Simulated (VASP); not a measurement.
Here is a VASP 6.6.1 calculation.

File INCAR:

```
  PREC = Accurate
  ENCUT = 520
  EDIFF = 1E-7
  ISMEAR = 0
  SIGMA = 0.15
  LREAL = F
  LASPH = T
  NELM = 60
  ALGO = Normal
  ISIF = 2
  LWAVE = F
  LCHARG = F
  GGA = PE
  NBANDS = 16
```

Contents of KPOINTS:

```
Automatic mesh
0
Gamma
  14 14 14
```

Contents of POSCAR:

```
CoSi2
1.0
    0.0000000000      2.6439758734      2.6439758734
    2.6439758734      0.0000000000      2.6439758734
    2.6439758734      2.6439758734      0.0000000000
Co Si
1 2
Direct
    0.0000000000      0.0000000000      0.0000000000
    0.2500000000      0.2500000000      0.2500000000
    0.7500000000      0.7500000000      0.7500000000
```

Potentials or basis: VASP PAW PBE potentials, release 64 (Co, Si).

Run with:

```console
$ cat potpaw_PBE.64/Co/POTCAR potpaw_PBE.64/Si/POTCAR > POTCAR
$ mpirun -np 1 vasp_std > vasp.out
```

(1) Estimate the band gap on the k mesh.

(2) Estimate the pressure.

## Answers

(1) zero (an odd number of electrons rules out a gap without spin polarisation).

(2) 7.8 GPa.

Caveat: the cell stands under pressure; the run has no spin polarisation.

Cost: the PBE single point behind this (3 atoms in its input) took 26 s of wall time on one MPI rank of Intel Xeon 6975P-C (Granite Rapids). The host was shared, so the time is rough.
